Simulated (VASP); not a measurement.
# Rh (Im-3m) in VASP: single point with PBEsol

Aim: the single point of Rh with PBEsol.

Everything below comes from runs of VASP 6.6.1. Logs are shortened: lines on timing, memory, paths and dates and some standing lists are left out, and cuts for length are marked.

## (1) The cell of the first run

Symmetry: Im-3m, No. 229, cubic system. The conventional cell has a = 2.894 Å, b = 2.894 Å, c = 2.894 Å, α = 90.00°, β = 90.00°, γ = 90.00°. Within 3.3 Å of Rh (site symmetry m-3m) lie 14 Rh at 2.51 to 2.89 Å.

This isn't the form of Rh at room conditions, which is fcc.

## (2) Single point, PBEsol

File INCAR:

```
PREC = Accurate ; ENCUT = 500
EDIFF = 1E-6 ; ISMEAR = -1
SIGMA = 0.08 ; LREAL = False
LASPH = True ; NELM = 120
ALGO = Normal ; ISIF = 2
LWAVE = False ; LCHARG = False
GGA = PS ; NBANDS = 14
GGA_COMPAT = False
```

File KPOINTS:

```
regular mesh
0
Gamma
  19 19 19
```

File POSCAR:

```
Rh
1.0
   -1.4469798162      1.4469798162      1.4469798162
    1.4469798162     -1.4469798162      1.4469798162
    1.4469798162      1.4469798162     -1.4469798162
Rh
1
Direct
    0.0000000000      0.0000000000      0.0000000000
```

Potentials or basis: VASP PAW PBE potentials, release 64 (Rh_pv).

Command:

```
$ cat potpaw_PBE.64/Rh_pv/POTCAR > POTCAR
$ mpirun -np 1 vasp_std > vasp.out
```

OUTCAR:

```text
PREC = Accurate
   ENCUT = 500
   EDIFF = 1E-6
   ISMEAR = -1
   LREAL = False
   LASPH = True
   NELM = 120
   ISIF = 2
   GGA = PS

 ion  position               nearest neighbor table
   1  0.000  0.000  0.000-

  LATTYP: Found a body centered cubic cell.
 ALAT       =     2.8939596324

  Lattice vectors:

 A1 = (  -1.4469798162,   1.4469798162,   1.4469798162)
 A2 = (   1.4469798162,  -1.4469798162,   1.4469798162)
 A3 = (   1.4469798162,   1.4469798162,  -1.4469798162)

Analysis of symmetry for initial positions (statically):
=====================================================================
 Subroutine PRICEL returns:
 Original cell was already a primitive cell.

 Routine SETGRP: Setting up the symmetry group for a
 body centered cubic supercell.

 Subroutine GETGRP returns: Found 48 space group operations
 (whereof 48 operations were pure point group operations)
 out of a pool of 48 trial point group operations.

The static configuration has the point symmetry O_h .

Analysis of symmetry for dynamics (positions and initial velocities):
=====================================================================
 Subroutine PRICEL returns:
 Original cell was already a primitive cell.

 Routine SETGRP: Setting up the symmetry group for a
 body centered cubic supercell.

 Subroutine GETGRP returns: Found 48 space group operations
 (whereof 48 operations were pure point group operations)
 out of a pool of 48 trial point group operations.

The dynamic configuration has the point symmetry O_h .

 Subroutine INISYM returns: Found 48 space group operations
 (whereof 48 operations are pure point group operations),
 and found     1 'primitive' translations

----------------------------------------------------------------------------------------

                                     Primitive cell

  volume of cell :      12.1185

  direct lattice vectors                    reciprocal lattice vectors
    -1.446979816  1.446979816  1.446979816     0.000000000  0.345547322  0.345547322
     1.446979816 -1.446979816  1.446979816     0.345547322  0.000000000  0.345547322
     1.446979816  1.446979816 -1.446979816     0.345547322  0.345547322  0.000000000

  length of vectors
     2.506242559  2.506242559  2.506242559     0.488677709  0.488677709  0.488677709

  position of ions in fractional coordinates (direct lattice)
     0.000000000  0.000000000  0.000000000

  ion indices of the primitive-cell ions
   primitive index   ion index
                 1           1

----------------------------------------------------------------------------------------

 KPOINTS: regular mesh

Automatic generation of k-mesh.
 Grid dimensions read from file:
 generate k-points for:   19   19   19

 Generating k-lattice:

  Cartesian coordinates                     Fractional coordinates (reciprocal lattice)
     0.000000000  0.018186701  0.018186701     0.052631579  0.000000000  0.000000000
     0.018186701  0.000000000  0.018186701     0.000000000  0.052631579  0.000000000
     0.018186701  0.018186701  0.000000000     0.000000000  0.000000000  0.052631579

  Length of vectors
     0.025719879  0.025719879  0.025719879

  Shift w.r.t. Gamma in fractional coordinates (k-lattice)
     0.000000000  0.000000000  0.000000000

 Subroutine IBZKPT returns following result:
 ===========================================

 Found    220 irreducible k-points:

 Following reciprocal coordinates:
            Coordinates               Weight
  0.000000  0.000000  0.000000      1.000000
  0.052632  0.000000  0.000000     12.000000
  0.105263  0.000000  0.000000     12.000000
  0.157895  0.000000  0.000000     12.000000
  0.210526  0.000000  0.000000     12.000000
  0.263158  0.000000  0.000000     12.000000
[... 16 lines left out ...]
  0.263158  0.105263  0.000000     48.000000
  0.315789  0.105263  0.000000     48.000000
 [... further k-points ...]
   k-points           NKPTS =    220   k-points in BZ     NKDIM =    220   number of bands    NBANDS=     14
   number of dos      NEDOS =    301   number of ions     NIONS =      1
   total plane-waves  NPLWV =   5832
   dimension x,y,z NGX =    18 NGY =   18 NGZ =   18
   dimension x,y,z NGXF=    36 NGYF=   36 NGZF=   36
   ions per type =               1
   NGX,Y,Z   is equivalent  to a cutoff of  11.94, 11.94, 11.94 a.u.
   NGXF,Y,Z  is equivalent  to a cutoff of  23.88, 23.88, 23.88 a.u.
 SYSTEM =  unknown system
   PREC   = accura    normal or accurate (medium, high low for compatibility)
   ISTART =      0    job   : 0-new  1-cont  2-samecut
   ICHARG =      2    charge: 1-file 2-atom 10-const
   ISPIN  =      1    spin polarized calculation?
   LNONCOLLINEAR =      F non collinear calculations
   LSORBIT =      F    spin-orbit coupling
   LASPH  =      T    aspherical Exc in radial PAW
   ENCUT  =  500.0 eV  36.75 Ry    6.06 a.u.   4.57  4.57  4.57*2*pi/ulx,y,z
   NELM   =    120;   NELMIN=  2; NELMDL= -5     # of ELM steps
   EDIFF  = 0.1E-05   stopping-criterion for ELM
   LREAL  =      F    real-space projection
   EDIFFG = 0.1E-04   stopping-criterion for IOM
   NSW    =      0    number of steps for IOM
   IBRION =     -1    ionic relax: 0-MD 1-quasi-New 2-CG
   NFREE  =      0    steps in history (QN), initial steepest desc. (CG)
   ISIF   =      2    stress and relaxation
   ISYM   =      2    0-nonsym 1-usesym 2-fastsym
   POTIM  = 0.5000    time-step for ionic-motion
   TEBEG  =    0.0;   TEEND  =   0.0 temperature during run
   PSTRESS=    0.0 pullay stress
   NELECT =      15.0000    total number of electrons
   NUPDOWN=      -1.0000    fix difference up-down
   EMIN   =  10.00;   EMAX   =-10.00  energy-range for DOS
   EFERMI =   0.00;   METHOD = LEGACY
   ISMEAR =    -1;   SIGMA  =   0.08  broadening in eV -4-tet -1-fermi 0-gaus
   EFERMI_NEDOS =   21; number of points for ismear=-14 and -15
   IALGO  =     38    algorithm
   IMIX   =      4    mixing-type and parameters
     AMIX     =   0.40;   BMIX     =  1.00
     AMIX_MAG =   1.60;   BMIX_MAG =  1.00
  volume/ion in A,a.u.               =      12.12        81.78
  Fermi-wavevector in a.u.,A,eV,Ry     =   1.757746  3.321658 42.037525  3.089671
  Thomas-Fermi vector in A             =   2.827040
   LORBIT       =      0    0 simple, 1 ext, 2 COOP (PROOUT), +10 PAW based schemes
   GGA     = PS    functional components
   LHFCALC =     F    Hartree Fock is set to
   AEXX    =    0.0000 exact exchange contribution
   IVDW    =     0    specifies the selected vdW correction
   LEPSILON=     F    determine dielectric tensor
   LRPA    =     F    only Hartree local field effects (RPA)
 non-spin polarized calculation
  energy-cutoff  :      500.00
  volume of cell :       12.12
 maximum number of plane-waves:       321
   NGX =  9   NGY =  9   NGZ =  9

 number of electron      15.0000000 magnetization

 Free energy of the ion-electron system (eV)
  ---------------------------------------------------
  ext. energy  EPLUGINS =         0.00000000
  ---------------------------------------------------
  free energy    TOTEN  =        -7.51982272 eV

  energy without entropy =       -7.47735112  energy(sigma->0) =       -7.49858692

 E-fermi :  13.9974     XC(G=0): -15.0279

 val. band max:       13.9851786773   @ k =  -0.2105   0.2632   0.0526
 cond. band min:      13.9997744700   @ k =   0.3684   0.1053   0.0526
 fundamental gap:      0.0145957927
 Fermi energy:        13.9974409080

 k-point     1 :       0.0000    0.0000    0.0000
  band No.  band energies     occupation
      1     -32.1545      2.00000
      2     -32.1545      2.00000
      3     -32.1545      2.00000
      4       5.2200      2.00000
      5      10.3892      2.00000
      6      10.3892      2.00000
      7      10.3892      2.00000
      8      13.4056      1.99878
      9      13.4056      1.99878
     10      32.5309      0.00000
     11      32.5309      0.00000
     12      32.5309      0.00000
     13      34.5826      0.00000
     14      44.5455      0.00000

 k-point     2 :       0.0526    0.0000    0.0000
  band No.  band energies     occupation
      1     -32.1874      2.00000
      2     -32.1650      2.00000
      3     -32.1547      2.00000
      4       5.3550      2.00000
      5      10.3282      2.00000
      6      10.3871      2.00000
      7      10.5039      2.00000
      8      13.3236      1.99956
      9      13.4091      1.99872
     10      32.6050      0.00000
     11      32.6756      0.00000
     12      32.7380      0.00000
     13      34.5824      0.00000
     14      43.4848      0.00000

 k-point     3 :       0.1053    0.0000    0.0000
  band No.  band energies     occupation
      1     -32.2819      2.00000
      2     -32.1952      2.00000
      3     -32.1550      2.00000
      4       5.7415      2.00000
      5      10.1558      2.00000
      6      10.3747      2.00000
      7      10.8430      2.00000
      8      13.1274      1.99996
      9      13.4222      1.99849
     10      32.7615      0.00000
     11      32.9919      0.00000
     12      33.3449      0.00000
     13      34.5820      0.00000
     14      41.8321      0.00000
[... 324 lines left out ...]
 k-point    23 :       0.2632    0.1053    0.0000
  band No.  band energies     occupation
      1     -32.9800      2.00000
      2     -32.4366      2.00000
      3     -32.2018      2.00000
      4       7.6674      2.00000
      5       9.0766      2.00000
      6      10.9112      2.00000
      7      12.8692      2.00000
      8      13.8599      1.69608
      9      14.8690      0.00004
     10      29.6503      0.00000
     11      30.8619      0.00000
     12      34.5793      0.00000
     13      36.1541      0.00000
     14      37.9227      0.00000

 k-point    24 :       0.3158    0.1053    0.0000
  band No.  band energies     occupation
      1     -33.1123      2.00000
      2     -32.4978      2.00000
      3     -32.2036      2.00000
      4       7.4910      2.00000
      5       8.8550      2.00000
      6      11.7348      2.00000
      7      13.1118      1.99997
      8      14.0399      0.74055
      9      16.0235      0.00000
     10      27.8119      0.00000
     11      30.0020      0.00000
     12      34.5577      0.00000
     13      34.8577      0.00000
     14      39.2352      0.00000

 [... further k-points ...]

------------------------ aborting loop because EDIFF is reached ----------------------------------------

  FORCE on cell =-STRESS in cart. coord.  units (eV):
  Direction    XX          YY          ZZ          XY          YZ          ZX
  --------------------------------------------------------------------------------------
  -------------------------------------------------------------------------------------
  Total        3.9417154      3.9417154      3.9417154     -0.0000000     -0.0000000      0.0000000
  in kB      521.1328266    521.1328266    521.1328266     -0.0000000     -0.0000000      0.0000000
  external PRESSURE =     521.1328266 kB  Pullay stress =       0.0000000 kB

 VOLUME and BASIS-vectors are now :
 -----------------------------------------------------------------------------
  energy-cutoff  :      500.00
  volume of cell :       12.12
      direct lattice vectors                 reciprocal lattice vectors
    -1.446979816  1.446979816  1.446979816     0.000000000  0.345547322  0.345547322
     1.446979816 -1.446979816  1.446979816     0.345547322  0.000000000  0.345547322
     1.446979816  1.446979816 -1.446979816     0.345547322  0.345547322  0.000000000

 POSITION                                       TOTAL-FORCE (eV/Angst)
 -----------------------------------------------------------------------------------
      0.00000      0.00000      0.00000         0.000000      0.000000      0.000000
 -----------------------------------------------------------------------------------
    total drift:                                0.000000      0.000000      0.000000

  FREE ENERGIE OF THE ION-ELECTRON SYSTEM (eV)
  ---------------------------------------------------
  free  energy   TOTEN  =        -7.5198227241 eV

  energy  without entropy=       -7.4773511240  energy(sigma->0) =       -7.49858692
```

Wall time 53 s (1 thread of Intel Xeon (Emerald Rapids), shared host); peak memory 0.14 GiB.

Results:

```
Free energy            : -7.5198 eV
Pressure               : 52.1 GPa
Band gap on the k mesh : zero (an odd number of electrons rules out a gap without spin polarisation)
```

Caveat: the cell stands under pressure; the PAW data sets were made with another functional, which shifts forces and pressure a little.
